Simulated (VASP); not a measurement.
Runs of VASP 6.6.1 on Na. The structure is that of space group Fm-3m (No. 225), or close to it. The cells are those of the table. This isn't the form of Na at room conditions, which is bcc.

```tsv
cell	gap on the mesh (eV)	pressure (GPa)
a = 2.277 Å, angles 60.0°, 1 atom	none	(a)
a = 2.163 Å, angles 60.0°, 1 atom	none	299.1
a = 2.704 Å, angles 60.0°, 1 atom	none	47.9
a = 2.426 Å, angles 60.0°, 1 atom	none	119.4
```

Alike in all rows: task single point; level r2SCAN; potentials or basis VASP PAW PBE potentials, release 64 (Na_pv); no spin polarisation; k mesh 22 × 22 × 22; cutoff (eV) 550; smearing gaussian 0.1 eV.

Estimate the missing entries.

(a) 199.7.

Caveats: the cell stands under pressure; the PAW data sets were made with another functional, which shifts forces and pressure a little.

A gap of «none» marks levels without a gap at the run's occupations.

Time and hardware: 4 timed runs behind this (r2SCAN single point) took 85 s to 3.5 min of wall time each, on one MPI rank of Intel Xeon (Emerald Rapids) or Intel Xeon 8481C. Launch command: `mpirun -np 1 vasp_std > vasp.out`. The hosts were shared with other jobs, which can slow a run.
